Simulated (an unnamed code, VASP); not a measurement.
# BaTiO3: VASP beside the unnamed code

Contents of INCAR:

```
SYSTEM = BaTiO3
PREC     = Accurate       ! precision mode
ENCUT    = 520            ! plane-wave cutoff, eV
EDIFF    = 1E-6           ! SCF threshold, eV
ISMEAR   = 0              ! smearing method
SIGMA    = 0.05           ! smearing width, eV
LREAL    = .False.        ! projectors in reciprocal space
LASPH    = .True.         ! aspherical terms in the spheres
NELM     = 60             ! most SCF steps
ALGO     = Normal         ! electronic algorithm
ISIF     = 2              ! what is computed and relaxed
LWAVE    = .False.        ! write WAVECAR
LCHARG   = .False.        ! write CHGCAR
GGA      = PE             ! functional
NBANDS   = 28             ! bands
```

Contents of KPOINTS:

```
regular mesh
0
Gamma
  6 6 6
  0 0 0
```

The input POSCAR:

```
BaTiO3
1.0
    2.8785261909      1.6797643451      2.3563003940
   -2.8476151912      1.6262249232      2.3563003940
   -0.0309109997     -3.3059892684      2.3563003940
Ba Ti O
1 1 3
Direct
    0.0049545205      0.0049545205      0.0049545205
    0.5191875227      0.5191875227      0.5191875227
    0.4883938465      0.4883938465      0.9777702638
    0.4883938465      0.9777702638      0.4883938465
    0.9777702638      0.4883938465      0.4883938465
```

Input for the unnamed code:

```yaml
crystal:
  lattice:
    - [2.8785261909, 1.6797643451, 2.356300394]
    - [-2.8476151912, 1.6262249232, 2.356300394]
    - [-0.0309109997, -3.3059892684, 2.356300394]
  atoms:
    - { symbol: Ba, position: [0.0049545205, 0.0049545205, 0.0049545205] }
    - { symbol: Ti, position: [0.5191875227, 0.5191875227, 0.5191875227] }
    - { symbol: O, position: [0.4883938465, 0.4883938465, 0.9777702638] }
    - { symbol: O, position: [0.4883938465, 0.9777702638, 0.4883938465] }
    - { symbol: O, position: [0.9777702638, 0.4883938465, 0.4883938465] }
basis:
  ecutwfc: 420
kpoints:
  mp_grid: { grid: [6, 6, 6] }
hamiltonian:
  xc: pbe
scf:
  occupations: { method: gaussian, width: 0.05 }
output:
  forces: true
  stress: true
  eigenvalues: true
  write_density: true
  write_potential: true
  elf: true
  volumetric_format: npy
```

Change from the starting cell: strain +0.0187 x Voigt [0, 0, 0, 0, 0, 1], atoms carried along.

Alike in both runs: task single point; functional PBE; k mesh 6 × 6 × 6; occupations gaussian, width 0.05 eV; no spin polarisation.

```csv
,VASP,unnamed code
version,VASP 6.6.1,unnamed code
potentials or method,"VASP PAW PBE potentials, release 64 (Ba_sv, Ti_sv, O)","scalar-relativistic, plane waves, PAW"
plane-wave cutoff (eV),520,420
valence electrons in the cell,40,40
```

The unnamed code gave:

```
gap on the k mesh at the Fermi level (eV)                     : 2.59
least direct gap on the mesh (eV)                             : 3.07
pressure (GPa)                                                : 0.1
traceless stress, the component that is largest in VASP (GPa) : -1.92
rms of the force components (eV/Å)                            : 0.044
```

Task: Estimate VASP's values.

Result: gap on the k mesh at the Fermi level (eV): 2.55; least direct gap on the mesh (eV): 3.06; pressure (GPa): 1.6; traceless stress, the component that is largest in VASP (GPa): -1.98; rms of the force components (eV/Å): 0.059.

Atom by atom the forces differ by 0.036 eV/Å (rms over components). The functional is the same, so the differences come from potentials, cutoffs and numerics.

Spin-orbit coupling is off throughout.

Time and hardware:

|  | VASP | unnamed code |
| --- | --- | --- |
| wall time | not given | 22 s |
| run on | 1 core | 1 thread |
| processor | Intel Xeon Platinum 8488C (Sapphire Rapids) | Arm Neoverse V2 |
| launch command | `mpirun -np 1 vasp_std > vasp.out` | `dft run input.yaml --threads 1 --pin off --max-ram 2560MiB --backend cpu --events-out ev --progress --plain --runs-dir out` |

Each time is that of a single run on a shared host, so it is rough. A time includes anything else that the run computed. The unnamed code was a development build. These times show the scale of the cost.
